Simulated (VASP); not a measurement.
# TiO2 (I4_1/amd) in VASP: further runs

Runs on TiO2. Level: PBE+U. Tasks: single point.

Everything below comes from runs of VASP 6.6.1. Logs are shortened: lines on timing, memory, paths and dates and some standing lists are left out, and cuts for length are marked.

## 1. The cell of the first run

It takes space group I4_1/amd (No. 141, tetragonal). The conventional cell has a = 3.592 Å, b = 3.592 Å, c = 11.044 Å, α = 90.00°, β = 90.00°, γ = 90.00°. Within 2.5 Å of Ti (site symmetry -4m2) lie 6 O at 1.90 to 2.15 Å. Within 2.5 Å of O (site symmetry 2mm) lie 3 Ti at 1.90 to 2.15 Å and 2 O at 2.37 Å.

## 2. Single point, PBE+U

Input file INCAR:

```
PREC = Accurate
ENCUT = 520
EDIFF = 1E-6
ISMEAR = 0
SIGMA = 0.05
LREAL = False
LASPH = True
NELM = 150
ALGO = Normal
ISIF = 2
LWAVE = False
LCHARG = False
LMAXMIX = 4
LDAU = True
LDAUTYPE = 2
LDAUL = 2 -1
LDAUU = 4 0
LDAUJ = 0 0
LDAUPRINT = 1
GGA = PE
NBANDS = 33
```

Input file KPOINTS:

```
Automatic mesh
0
Gamma
  8 8 8
```

Input file POSCAR:

```
TiO2
1.0
   -1.7961012887      1.7961012887      5.5219338020
    1.7961012887     -1.7961012887      5.5219338020
    1.7961012887      1.7961012887     -5.5219338020
Ti O
2 4
Direct
    0.0000000000      0.0000000000      0.0000000000
    0.7500000000      0.2500000000      0.5000000000
    0.1950026379      0.1950026379      0.0000000000
    0.9450026379      0.4450026379      0.5000000000
    0.5549973621      0.0549973621      0.5000000000
    0.8049973621      0.8049973621      0.0000000000
```

Potentials or basis: VASP PAW PBE potentials, release 64 (Ti_sv, O).

The run is started by

```sh
$ cat potpaw_PBE.64/Ti_sv/POTCAR potpaw_PBE.64/O/POTCAR > POTCAR
$ mpirun -np 1 vasp_std > vasp.out
```

OUTCAR:

```text
PREC = Accurate
   ENCUT = 520
   EDIFF = 1E-6
   ISMEAR = 0
   LREAL = False
   LASPH = True
   NELM = 150
   ISIF = 2
   GGA = PE

 ion  position               nearest neighbor table
   1  0.000  0.000  0.000-   5 1.90   4 1.90   5 1.90   4 1.90   3 2.15   6 2.15
   2  0.750  0.250  0.500-   6 1.90   6 1.90   3 1.90   3 1.90   4 2.15   5 2.15
   3  0.195  0.195  0.000-   2 1.90   2 1.90   1 2.15
   4  0.945  0.445  0.500-   1 1.90   1 1.90   2 2.15
   5  0.555  0.055  0.500-   1 1.90   1 1.90   2 2.15
   6  0.805  0.805  0.000-   2 1.90   2 1.90   1 2.15

  LATTYP: Found a body centered tetragonal cell.
 ALAT       =     3.5922025774
 C/A-ratio  =     3.0744000000

  Lattice vectors:

 A1 = (  -1.7961012887,   1.7961012887,   5.5219338020)
 A2 = (   1.7961012887,  -1.7961012887,   5.5219338020)
 A3 = (   1.7961012887,   1.7961012887,  -5.5219338020)

Analysis of symmetry for initial positions (statically):
=====================================================================
 Subroutine PRICEL returns:
 Original cell was already a primitive cell.

 Routine SETGRP: Setting up the symmetry group for a
 body centered tetragonal supercell.

 Subroutine GETGRP returns: Found 16 space group operations
 (whereof  8 operations were pure point group operations)
 out of a pool of 16 trial point group operations.

The static configuration has the point symmetry D_2d.
 The point group associated with its full space group is D_4h.

Analysis of symmetry for dynamics (positions and initial velocities):
=====================================================================
 Subroutine PRICEL returns:
 Original cell was already a primitive cell.

 Routine SETGRP: Setting up the symmetry group for a
 body centered tetragonal supercell.

 Subroutine GETGRP returns: Found 16 space group operations
 (whereof  8 operations were pure point group operations)
 out of a pool of 16 trial point group operations.

The dynamic configuration has the point symmetry D_2d.
 The point group associated with its full space group is D_4h.

 Subroutine INISYM returns: Found 16 space group operations
 (whereof  8 operations are pure point group operations),
 and found     1 'primitive' translations

----------------------------------------------------------------------------------------

                                     Primitive cell

  volume of cell :      71.2546

  direct lattice vectors                    reciprocal lattice vectors
    -1.796101289  1.796101289  5.521933802     0.000000000  0.278380737  0.090547989
     1.796101289 -1.796101289  5.521933802     0.278380737  0.000000000  0.090547989
     1.796101289  1.796101289 -5.521933802     0.278380737  0.278380737  0.000000000

  length of vectors
     6.078133973  6.078133973  6.078133973     0.292736695  0.292736695  0.393689813

  position of ions in fractional coordinates (direct lattice)
     0.000000000  0.000000000  0.000000000
     0.750000000  0.250000000  0.500000000
     0.195002638  0.195002638  0.000000000
     0.945002638  0.445002638  0.500000000
     0.554997362  0.054997362  0.500000000
     0.804997362  0.804997362  0.000000000

  ion indices of the primitive-cell ions
   primitive index   ion index
                 1           1
                 2           2
                 3           3
                 4           4
                 5           5
                 6           6

----------------------------------------------------------------------------------------

 KPOINTS: Automatic mesh

Automatic generation of k-mesh.
 Grid dimensions read from file:
 generate k-points for:    8    8    8

 Generating k-lattice:

  Cartesian coordinates                     Fractional coordinates (reciprocal lattice)
     0.000000000  0.034797592  0.011318499     0.125000000 -0.000000000  0.000000000
     0.034797592  0.000000000  0.011318499    -0.000000000  0.125000000  0.000000000
     0.034797592  0.034797592  0.000000000     0.000000000  0.000000000  0.125000000

  Length of vectors
     0.036592087  0.036592087  0.049211227

[... 58 lines left out ...]
   NFREE  =      0    steps in history (QN), initial steepest desc. (CG)
   ISIF   =      2    stress and relaxation
   ISYM   =      2    0-nonsym 1-usesym 2-fastsym
   POTIM  = 0.5000    time-step for ionic-motion
   TEBEG  =    0.0;   TEEND  =   0.0 temperature during run
   PSTRESS=    0.0 pullay stress
   NELECT =      48.0000    total number of electrons
   NUPDOWN=      -1.0000    fix difference up-down
   EMIN   =  10.00;   EMAX   =-10.00  energy-range for DOS
   EFERMI =   0.00;   METHOD = LEGACY
   ISMEAR =     0;   SIGMA  =   0.05  broadening in eV -4-tet -1-fermi 0-gaus
   EFERMI_NEDOS =   21; number of points for ismear=-14 and -15
   IALGO  =     38    algorithm
   IMIX   =      4    mixing-type and parameters
     AMIX     =   0.40;   BMIX     =  1.00
     AMIX_MAG =   1.60;   BMIX_MAG =  1.00
  volume/ion in A,a.u.               =      11.88        80.14
  Fermi-wavevector in a.u.,A,eV,Ry     =   1.435107  2.711959 28.021637  2.059532
  Thomas-Fermi vector in A             =   2.554442
   LORBIT       =      0    0 simple, 1 ext, 2 COOP (PROOUT), +10 PAW based schemes
 LDA+U is selected, type is set to LDAUTYPE =  2
   angular momentum for each species LDAUL =     2   -1
   U (eV)           for each species LDAUU =   4.0  0.0
   J (eV)           for each species LDAUJ =   0.0  0.0
   GGA     = PE    functional components
   LHFCALC =     F    Hartree Fock is set to
   AEXX    =    0.0000 exact exchange contribution
   IVDW    =     0    specifies the selected vdW correction
   LEPSILON=     F    determine dielectric tensor
   LRPA    =     F    only Hartree local field effects (RPA)
 non-spin polarized calculation
 Gauss-broadening in eV      SIGMA  =   0.05
  energy-cutoff  :      520.00
  volume of cell :       71.25
 maximum number of plane-waves:      1945
 NGX is ok and might be reduce to    48

atom =   1  type =  1  l = 2

 onsite density matrix

spin component  1

  0.1181  0.0000  0.0000 -0.0000  0.0000
  0.0000  0.1254  0.0000  0.0000  0.0000
  0.0000  0.0000  0.1844 -0.0000 -0.0000
 -0.0000  0.0000 -0.0000  0.1254  0.0000
  0.0000  0.0000 -0.0000  0.0000  0.2728

spin component  2

  0.1181  0.0000  0.0000 -0.0000  0.0000
  0.0000  0.1254  0.0000  0.0000  0.0000
  0.0000  0.0000  0.1844 -0.0000 -0.0000
 -0.0000  0.0000 -0.0000  0.1254  0.0000
  0.0000  0.0000 -0.0000  0.0000  0.2728

 occupancies and eigenvectors

  o =  0.1181  v =  1.0000  0.0000  0.0000  0.0000  0.0000  0.0000  0.0000  0.0000  0.0000  0.0000      0.0000  0.0000  0.0000  0.0000  0.0000  0.0000  0.0000  0.0000  0.0000  0.0000
  o =  0.1181  v =  0.0000  0.0000  0.0000  0.0000  0.0000  1.0000  0.0000  0.0000  0.0000  0.0000      0.0000  0.0000  0.0000  0.0000  0.0000  0.0000  0.0000  0.0000  0.0000  0.0000
  o =  0.1254  v =  0.0000  0.4564 -0.0000  0.8898 -0.0000  0.0000  0.0000  0.0000  0.0000  0.0000      0.0000  0.0000  0.0000  0.0000  0.0000  0.0000  0.0000  0.0000  0.0000  0.0000
  o =  0.1254  v =  0.0000  0.0000  0.0000  0.0000  0.0000  0.0000  0.4564 -0.0000  0.8898 -0.0000      0.0000  0.0000  0.0000  0.0000  0.0000  0.0000  0.0000  0.0000  0.0000  0.0000
  o =  0.1254  v =  0.0000 -0.8898  0.0000  0.4564 -0.0000  0.0000  0.0000  0.0000  0.0000  0.0000      0.0000  0.0000  0.0000  0.0000  0.0000  0.0000  0.0000  0.0000  0.0000  0.0000
  o =  0.1254  v =  0.0000  0.0000  0.0000  0.0000  0.0000  0.0000 -0.8898  0.0000  0.4564 -0.0000      0.0000  0.0000  0.0000  0.0000  0.0000  0.0000  0.0000  0.0000  0.0000  0.0000
  o =  0.1844  v =  0.0000 -0.0000 -1.0000  0.0000 -0.0000  0.0000  0.0000  0.0000  0.0000  0.0000      0.0000  0.0000  0.0000  0.0000  0.0000  0.0000  0.0000  0.0000  0.0000  0.0000
  o =  0.1844  v =  0.0000  0.0000  0.0000  0.0000  0.0000  0.0000 -0.0000 -1.0000  0.0000 -0.0000      0.0000  0.0000  0.0000  0.0000  0.0000  0.0000  0.0000  0.0000  0.0000  0.0000
  o =  0.2728  v =  0.0000  0.0000  0.0000  0.0000  0.0000  0.0000  0.0000 -0.0000  0.0000  1.0000      0.0000  0.0000  0.0000  0.0000  0.0000  0.0000  0.0000  0.0000  0.0000  0.0000
  o =  0.2728  v =  0.0000  0.0000 -0.0000  0.0000  1.0000  0.0000  0.0000  0.0000  0.0000  0.0000      0.0000  0.0000  0.0000  0.0000  0.0000  0.0000  0.0000  0.0000  0.0000  0.0000

atom =   2  type =  1  l = 2

 onsite density matrix

spin component  1

  0.1181  0.0000  0.0000 -0.0000  0.0000
  0.0000  0.1254 -0.0000  0.0000  0.0000
  0.0000 -0.0000  0.1844 -0.0000  0.0000
 -0.0000  0.0000 -0.0000  0.1254 -0.0000
  0.0000  0.0000  0.0000 -0.0000  0.2728

spin component  2

  0.1181  0.0000  0.0000 -0.0000  0.0000
  0.0000  0.1254 -0.0000  0.0000  0.0000
  0.0000 -0.0000  0.1844 -0.0000  0.0000
 -0.0000  0.0000 -0.0000  0.1254 -0.0000
  0.0000  0.0000  0.0000 -0.0000  0.2728

 occupancies and eigenvectors

  o =  0.1181  v =  1.0000  0.0000  0.0000  0.0000  0.0000  0.0000  0.0000  0.0000  0.0000  0.0000      0.0000  0.0000  0.0000  0.0000  0.0000  0.0000  0.0000  0.0000  0.0000  0.0000
  o =  0.1181  v =  0.0000  0.0000  0.0000  0.0000  0.0000  1.0000  0.0000  0.0000  0.0000  0.0000      0.0000  0.0000  0.0000  0.0000  0.0000  0.0000  0.0000  0.0000  0.0000  0.0000
  o =  0.1254  v =  0.0000  0.6933 -0.0000  0.7207  0.0000  0.0000  0.0000  0.0000  0.0000  0.0000      0.0000  0.0000  0.0000  0.0000  0.0000  0.0000  0.0000  0.0000  0.0000  0.0000
  o =  0.1254  v =  0.0000  0.0000  0.0000  0.0000  0.0000  0.0000  0.6933 -0.0000  0.7207  0.0000      0.0000  0.0000  0.0000  0.0000  0.0000  0.0000  0.0000  0.0000  0.0000  0.0000
  o =  0.1254  v =  0.0000  0.7207 -0.0000 -0.6933  0.0000  0.0000  0.0000  0.0000  0.0000  0.0000      0.0000  0.0000  0.0000  0.0000  0.0000  0.0000  0.0000  0.0000  0.0000  0.0000
  o =  0.1254  v =  0.0000  0.0000  0.0000  0.0000  0.0000  0.0000  0.7207 -0.0000 -0.6933  0.0000      0.0000  0.0000  0.0000  0.0000  0.0000  0.0000  0.0000  0.0000  0.0000  0.0000
  o =  0.1844  v =  0.0000  0.0000  1.0000  0.0000 -0.0000  0.0000  0.0000  0.0000  0.0000  0.0000      0.0000  0.0000  0.0000  0.0000  0.0000  0.0000  0.0000  0.0000  0.0000  0.0000
  o =  0.1844  v =  0.0000  0.0000  0.0000  0.0000  0.0000  0.0000  0.0000  1.0000  0.0000 -0.0000      0.0000  0.0000  0.0000  0.0000  0.0000  0.0000  0.0000  0.0000  0.0000  0.0000
  o =  0.2728  v =  0.0000  0.0000  0.0000  0.0000  0.0000  0.0000 -0.0000  0.0000 -0.0000  1.0000      0.0000  0.0000  0.0000  0.0000  0.0000  0.0000  0.0000  0.0000  0.0000  0.0000
  o =  0.2728  v =  0.0000 -0.0000  0.0000 -0.0000  1.0000  0.0000  0.0000  0.0000  0.0000  0.0000      0.0000  0.0000  0.0000  0.0000  0.0000  0.0000  0.0000  0.0000  0.0000  0.0000

 number of electron      48.0000005 magnetization

 Free energy of the ion-electron system (eV)
  ---------------------------------------------------
  ext. energy  EPLUGINS =         0.00000000
  ---------------------------------------------------
  free energy    TOTEN  =       -47.85115223 eV

  energy without entropy =      -47.85115223  energy(sigma->0) =      -47.85115223

 E-fermi :   3.6372     XC(G=0): -10.4967

 val. band max:        3.3525761773   @ k =  -0.2500   0.2500   0.0000
 cond. band min:       6.4215673225   @ k =   0.0000   0.0000   0.0000
 fundamental gap:      3.0689911451
 Fermi energy:         3.6371662052

 k-point     1 :       0.0000    0.0000    0.0000
  band No.  band energies     occupation
      1     -53.9701      2.00000
      2     -53.9478      2.00000
      3     -30.3157      2.00000
      4     -30.1211      2.00000
      5     -30.1211      2.00000
      6     -30.0970      2.00000
[... 853 lines left out ...]
     32       9.0618      0.00000
     33       9.8978      0.00000

 [... further k-points ...]

------------------------ aborting loop because EDIFF is reached ----------------------------------------

  FORCE on cell =-STRESS in cart. coord.  units (eV):
  Direction    XX          YY          ZZ          XY          YZ          ZX
  --------------------------------------------------------------------------------------
  -------------------------------------------------------------------------------------
  Total        7.4074760      7.4074760     -2.1487295      0.0000000      0.0000000      0.0000000
  in kB      166.5589606    166.5589606    -48.3147228      0.0000000      0.0000000      0.0000000
  external PRESSURE =      94.9343994 kB  Pullay stress =       0.0000000 kB

 VOLUME and BASIS-vectors are now :
 -----------------------------------------------------------------------------
  energy-cutoff  :      520.00
  volume of cell :       71.25
      direct lattice vectors                 reciprocal lattice vectors
    -1.796101289  1.796101289  5.521933802     0.000000000  0.278380737  0.090547989
     1.796101289 -1.796101289  5.521933802     0.278380737  0.000000000  0.090547989
     1.796101289  1.796101289 -5.521933802     0.278380737  0.278380737  0.000000000

 POSITION                                       TOTAL-FORCE (eV/Angst)
 -----------------------------------------------------------------------------------
      0.00000      0.00000      0.00000        -0.000000     -0.000000     -0.000000
      0.00000      1.79610      2.76097        -0.000000     -0.000000     -0.000000
      0.00000      0.00000      2.15358         0.000000      0.000000     -0.143325
     -0.00000      1.79610      4.91455        -0.000000     -0.000000     -0.143325
      0.00000      1.79610      0.60738        -0.000000     -0.000000      0.143325
      0.00000      0.00000      8.89028         0.000000      0.000000      0.143325
 -----------------------------------------------------------------------------------
    total drift:                               -0.000000     -0.000000      0.000000

  FREE ENERGIE OF THE ION-ELECTRON SYSTEM (eV)
  ---------------------------------------------------
  free  energy   TOTEN  =       -47.8511522307 eV

  energy  without entropy=      -47.8511522307  energy(sigma->0) =      -47.85115223
```

Run time: 9.8 min. Hardware: 1 thread of AMD EPYC 7R13, shared host; peak memory 0.38 GiB.

What came out:

| Item | Value |
| --- | --- |
| Free energy | -47.8512 eV |
| Pressure | 9.5 GPa |
| Largest force | 0.143 eV/Å |
| Band gap on the k mesh | 3.07 eV (least direct gap 3.32 eV) |

Forces on the atoms (eV/Å):
```
Ti   0.000  0.000  0.000
Ti   0.000  0.000  0.000
O    0.000  0.000 -0.143
O    0.000  0.000 -0.143
O    0.000  0.000  0.143
O    0.000  0.000  0.143
```

Eigenvalues of the final occupation matrices:
```
    site  spin  trace               eigenvalues
site 1 d     1   0.83  0.12 0.13 0.13 0.18 0.27
site 1 d     2   0.83  0.12 0.13 0.13 0.18 0.27
site 2 d     1   0.83  0.12 0.13 0.13 0.18 0.27
site 2 d     2   0.83  0.12 0.13 0.13 0.18 0.27
```

Caveat: the cell differs from its parent crystal (atoms shifted along a free coordinate, c/a of the conventional cell at fixed volume 3.0744); the stress differs along the axes, from -5 to 17 GPa. A k mesh can miss the band edges.

## 3. Single point, PBE+U (11.88 Å³/atom, c/a of the conventional cell at fixed volume 2.0496)

Input file INCAR:

```
SYSTEM = TiO2
  PREC = Accurate
  ENCUT = 520
  EDIFF = 1E-7
  ISMEAR = 0
  SIGMA = 0.05
  LREAL = .False.
  LASPH = .True.
  NELM = 150
  ALGO = Normal
  ISIF = 2
  LWAVE = .False.
  LCHARG = .False.
  LMAXMIX = 4
  LDAU = .True.
  LDAUTYPE = 2
  LDAUL = 2 -1
  LDAUU = 4 0
  LDAUJ = 0 0
  LDAUPRINT = 1
  GGA = PE
  NBANDS = 33
```

Input file KPOINTS:

```
regular mesh
0
Gamma
  8 8 8
  0 0 0
```

Input file POSCAR:

```
TiO2
1.0
   -2.0560227262      2.0560227262      4.2140241797
    2.0560227262     -2.0560227262      4.2140241797
    2.0560227262      2.0560227262     -4.2140241797
Ti O
2 4
Direct
    0.0000000000      0.0000000000      0.0000000000
    0.7500000000      0.2500000000      0.5000000000
    0.2052277854      0.2052277854      0.0000000000
    0.9552277854      0.4552277854      0.5000000000
    0.5447722146      0.0447722146      0.5000000000
    0.7947722146      0.7947722146      0.0000000000
```

Potentials or basis: VASP PAW PBE potentials, release 64 (Ti_sv, O).

The run is started by

```sh
$ cat potpaw_PBE.64/Ti_sv/POTCAR potpaw_PBE.64/O/POTCAR > POTCAR
$ mpirun -np 1 vasp_std > vasp.out
```

It took 6.9 min on 1 thread of AMD EPYC 7R13, shared host; peak memory 0.3 GiB.

It converged, with:

| Quantity | Value |
| --- | --- |
| Free energy | -45.9162 eV |
| Pressure | 25.6 GPa |
| Largest force | 5.592 eV/Å |
| Band gap on the k mesh | 2.64 eV (least direct gap 2.66 eV) |

Forces on the atoms (eV/Å):
```
Ti   0.000  0.000  0.000
Ti   0.000  0.000  0.000
O    0.000  0.000  5.592
O    0.000  0.000  5.592
O    0.000  0.000 -5.592
O    0.000  0.000 -5.592
```

Stress tensor (GPa, compression positive):
```
-5.83  0.00  0.00
 0.00 -5.83  0.00
 0.00  0.00 88.37
```

Levels at points of the mesh, in eV from the valence-band top:
```csv
k point,band 22,band 23,band 24,band 25,band 26,band 27
"(0.00, 0.00, 0.00)",-0.33,-0.33,-0.02,2.64,4.03,4.35
"(0.50, 0.00, 0.00)",-0.66,-0.63,-0.11,3.64,4.21,4.34
"(0.50, 0.50, 0.00)",-1.42,-0.10,-0.10,4.23,4.23,4.62
"(0.50, 0.50, 0.50)",-0.76,-0.65,-0.65,3.30,3.30,4.57
```

Eigenvalues of the final occupation matrices:
```tsv
site	spin	trace	eigenvalues
site 1 d	1	0.89	0.06 0.14 0.14 0.17 0.37
site 1 d	2	0.89	0.06 0.14 0.14 0.17 0.37
site 2 d	1	0.89	0.06 0.14 0.14 0.17 0.37
site 2 d	2	0.89	0.06 0.14 0.14 0.17 0.37
```

Caveat: the cell differs from its parent crystal (c/a of the conventional cell at fixed volume 2.0496); the stress differs along the axes, from -6 to 88 GPa; forces of over 1 eV/Å act on the atoms, so gaps and moduli don't describe the material at rest.
